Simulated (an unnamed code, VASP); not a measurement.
**One calculation of SnSO, two programs**

```
CELL_PARAMETERS angstrom
3.42727 0.00000 0.00000
-1.71363 2.96810 0.00000
0.00000 0.00000 29.11079
ATOMIC_POSITIONS crystal
Sn 0.00000 0.00000 0.31604
O 0.33333 0.66667 0.34767
S 0.66667 0.33333 0.26378
```

Alike in both runs: task single point; functional PBE; k mesh 6 × 6 × 1; occupations fermi-dirac, width 0.02 eV; non-collinear spin, spin-orbit coupling.

```csv
,VASP,unnamed code
version,VASP 6.6.1,unnamed code
potentials or method,"VASP PAW PBE potentials, release 64 (Sn_d, O, S)","plane waves, PAW"
plane-wave cutoff (eV),520,420
valence electrons in the cell,26,26
```

```tsv
	VASP	unnamed code	unnamed code less VASP
net moment per atom (μB)	0.00	0.00	0.000
```

The unnamed code's warnings: optics gap not shown off mesh.

Run times:

|  | VASP | unnamed code |
| --- | --- | --- |
| wall time | not given | 20 s |
| run on | 1 core | 2 threads |
| processor | Intel Xeon Platinum 8375C (Ice Lake) | AMD EPYC 7R13 (Zen 3) |
| GPUs | none | 1 NVIDIA H100 GPU |
| launch command | `mpirun -np 1 vasp_ncl > vasp.out` | not recorded |

Each run was timed once on a shared host, so it is rough. A time includes anything else that the run computed. The unnamed code was a development build.
